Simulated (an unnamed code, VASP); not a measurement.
One calculation of Cd3Se2, two programs

INCAR

```
  ALGO = Normal
  EDIFF = 1E-6
  EDIFFG = -0.04
  ENCUT = 600
  GGA = PE
  IBRION = 2
  ISIF = 3
  ISMEAR = 0
  LASPH = T
  LCHARG = F
  LREAL = F
  LWAVE = F
  NELM = 80
  NSW = 90
  PREC = Accurate
  SIGMA = 0.1
```

KPOINTS

```
k-points
0
Gamma
  6 6 4
```

Contents of POSCAR:

```
Cd3Se2
1.0
    4.4790867375      0.0000000000      0.0000000000
   -2.2395433687      3.8790029004      0.0000000000
    0.0000000000      0.0000000000      6.9687313961
Cd Se
3 2
Direct
    0.0000000000      0.0000000000      0.0000000000
    0.3333333333      0.6666666667      0.6450000000
    0.6666666667      0.3333333333      0.3550000000
    0.3333333333      0.6666666667      0.2450000000
    0.6666666667      0.3333333333      0.7550000000
```

Input for the unnamed code:

```yaml
crystal:
  lattice:
    - [4.4790867375, 0.0, 0.0]
    - [-2.2395433687, 3.8790029004, 0.0]
    - [0.0, 0.0, 6.9687313961]
  atoms:
    - { symbol: Cd, position: [0.0, 0.0, 0.0] }
    - { symbol: Cd, position: [0.3333333333, 0.6666666667, 0.645] }
    - { symbol: Cd, position: [0.6666666667, 0.3333333333, 0.355] }
    - { symbol: Se, position: [0.3333333333, 0.6666666667, 0.245] }
    - { symbol: Se, position: [0.6666666667, 0.3333333333, 0.755] }
basis:
  ecutwfc: 420
kpoints:
  mp_grid: { grid: [6, 6, 4] }
hamiltonian:
  xc: pbe
scf:
  occupations: { method: gaussian, width: 0.1 }
  lower_state_search: "off"
output:
  forces: true
  stress: true
  eigenvalues: true
relax:
  adjacent_minimum: "off"
  f_tol: 0.04
  max_steps: 70
  cell: { stress_tol: 0.4 }
```

Alike in both runs: task relaxation of cell and atoms; functional PBE; k mesh 6 × 6 × 4; occupations gaussian, width 0.1 eV; no spin polarisation.

|  | VASP | unnamed code |
| --- | --- | --- |
| version | VASP 6.6.1 | unnamed code |
| potentials or method | VASP PAW PBE potentials, release 64 (Cd, Se) | scalar-relativistic, plane waves, PAW |
| plane-wave cutoff (eV) | 600 | 420 |
| valence electrons in the cell | 48 | 92 |

|  | VASP | unnamed code | unnamed code less VASP |
| --- | --- | --- | --- |
| gap on the k mesh at the Fermi level, each at its own relaxed structure (eV) | 0.20 | 0.17 | -0.027 |
| relaxed volume (Å³/atom) | 33.60 | 32.81 | -0.791 |
| relaxed length of the cell vector where the two differ most in proportion (Å) | 9.662 | 9.483 | -0.1785 |

VASP's potentials hold 48 valence electrons a cell and the unnamed code's 92, so a difference there can come from the potentials and not from the codes.

Noted on VASP's run: the volume moved by over 15 %.

Time and hardware:

- unnamed code: 124 s of wall time on 1 thread of an Arm Neoverse V2, started by `dft run input.yaml --threads 1 --pin off --max-ram 2560MiB --backend cpu --events-out ev --progress --plain --runs-dir out`.

Each time is that of a single run on a host shared with other jobs, which can slow it. The unnamed code's time covers its whole relaxation, of 12 steps. The unnamed code was a development build.
